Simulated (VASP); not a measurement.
AlMo7S16 (a cell with a defect): relaxation of the atoms with PBE

The system is AlMo7S16 (a cell with a defect).

```
CELL_PARAMETERS angstrom
6.33800 0.00000 0.00000
-3.16900 5.48887 0.00000
0.00000 0.00000 12.32400
ATOMIC_POSITIONS crystal
Al 0.16667 0.33333 0.25000
Mo 0.16667 0.83333 0.25000
Mo 0.66667 0.33333 0.25000
Mo 0.66667 0.83333 0.25000
Mo 0.33333 0.16667 0.75000
Mo 0.33333 0.66667 0.75000
Mo 0.83333 0.16667 0.75000
Mo 0.83333 0.66667 0.75000
S 0.16667 0.33333 0.62300
S 0.16667 0.83333 0.62300
S 0.66667 0.33333 0.62300
S 0.66667 0.83333 0.62300
S 0.33333 0.16667 0.12300
S 0.33333 0.66667 0.12300
S 0.83333 0.16667 0.12300
S 0.83333 0.66667 0.12300
S 0.16667 0.33333 0.87700
S 0.16667 0.83333 0.87700
S 0.66667 0.33333 0.87700
S 0.66667 0.83333 0.87700
S 0.33333 0.16667 0.37700
S 0.33333 0.66667 0.37700
S 0.83333 0.16667 0.37700
S 0.83333 0.66667 0.37700
```

```yaml
Program: VASP 6.6.1
Task: relaxation of the atoms
Functional: PBE
Potentials_or_basis: VASP PAW PBE potentials, release 64 (Al, Mo_sv, S)
Cutoff: 520 eV
k_mesh: 4 × 4 × 2
Occupations: fermi-dirac, width 0.01 eV
Spin: no spin polarisation
Dipole_correction: no
Charge: -1
Further_INCAR_settings: LREAL = Auto; ALGO = Normal; EDIFF = 1e-07; IBRION = 2; EDIFFG = -0.03; NSW = 60; NELECT = 198.0
```

```
Energy gained by relaxing    : 2.7 meV/atom
Ionic steps                  : 9
Largest force after relaxing : 0.023 eV/Å
```

Forces in eV/Å, atoms in the order of the input:
```
Al   0.000  0.000  0.000
Mo   0.007  0.004  0.000
Mo   0.000 -0.008  0.000
Mo  -0.007  0.004  0.000
Mo   0.007 -0.004  0.000
Mo   0.000  0.008  0.000
Mo  -0.007 -0.004  0.000
Mo   0.000  0.000  0.000
S    0.000  0.000 -0.005
S    0.000  0.000  0.003
S    0.000  0.000  0.003
S    0.000  0.000  0.003
S    0.020 -0.011  0.005
S    0.000  0.023  0.005
S   -0.020 -0.011  0.005
S    0.000  0.000 -0.016
S    0.000  0.000  0.005
S    0.000  0.000 -0.003
S    0.000  0.000 -0.003
S    0.000  0.000 -0.003
S    0.020 -0.011 -0.005
S    0.000  0.023 -0.005
S   -0.020 -0.011 -0.005
S    0.000  0.000  0.016
```

Step by step:
| step | energy change (eV) | largest force (eV/Å) | pressure (GPa) |
| --- | --- | --- | --- |
| 1 | 0.0000 | 0.4862 | 7.53 |
| 2 | -0.0518 | 0.1883 | 8.16 |
| 3 | -0.0589 | 0.2299 | 8.48 |
| 4 | -0.0589 | 0.2389 | 8.50 |
| 5 | -0.0638 | 0.0816 | 8.40 |
| 6 | -0.0644 | 0.0932 | 8.34 |
| 7 | -0.0645 | 0.0909 | 8.35 |
| 8 | -0.0653 | 0.0319 | 8.31 |
| 9 | -0.0653 | 0.0232 | 8.31 |

Final structure:
```xyz
24
Lattice="6.3380 0.0000 0.0000 -3.1690 5.4889 0.0000 0.0000 0.0000 12.3240" Properties=species:S:1:pos:R:3 pbc="T T T"
Al    0.0000    1.8296    3.0810
Mo   -1.6039    4.5628    3.0810
Mo    3.1690    1.8521    3.0810
Mo    1.6039    4.5628    3.0810
Mo    1.5847    0.9147    9.2430
Mo    0.0000    3.6595    9.2430
Mo    4.7533    0.9147    9.2430
Mo    3.1690    3.6592    9.2430
S     0.0000    1.8296    7.6788
S    -1.5834    4.5747    7.6761
S     3.1690    1.8284    7.6761
S     1.5834    4.5747    7.6761
S     1.5704    0.9230    1.5518
S     0.0000    3.6429    1.5518
S     4.7676    0.9230    1.5518
S     3.1690    3.6592    1.5046
S     0.0000    1.8296   10.8072
S    -1.5834    4.5747   10.8099
S     3.1690    1.8284   10.8099
S     1.5834    4.5747   10.8099
S     1.5704    0.9230    4.6102
S     0.0000    3.6429    4.6102
S     4.7676    0.9230    4.6102
S     3.1690    3.6592    4.6574
```

Levels at points of the mesh, in eV from the Fermi level:
| k point | band 96 | band 97 | band 98 | band 99 | band 100 | band 101 | band 102 | band 103 |
| --- | --- | --- | --- | --- | --- | --- | --- | --- |
| (0.00, 0.00, 0.00) | -0.61 | -0.61 | -0.30 | -0.30 | 0.45 | 0.96 | 0.96 | 0.96 |
| (0.50, 0.00, 0.00) | -1.04 | -0.71 | -0.49 | -0.13 | 0.06 | 0.80 | 0.84 | 0.86 |
| (0.00, 0.00, 0.50) | -0.61 | -0.61 | -0.29 | -0.29 | 0.45 | 0.96 | 0.96 | 0.96 |
| (0.50, 0.00, 0.50) | -1.01 | -0.74 | -0.48 | -0.12 | 0.14 | 0.89 | 0.90 | 1.02 |

Run time: 13 min on 1 × NVIDIA H100 80GB with 1 thread of AMD EPYC 7R13 Processor (Zen 3), with other jobs on the host, peak memory 1.6 GiB.

Caveat: the cell carries a net charge on a neutralising background, which shifts energy and pressure; the cell is charged against a uniform background, so pressure and absolute levels hang on convention.
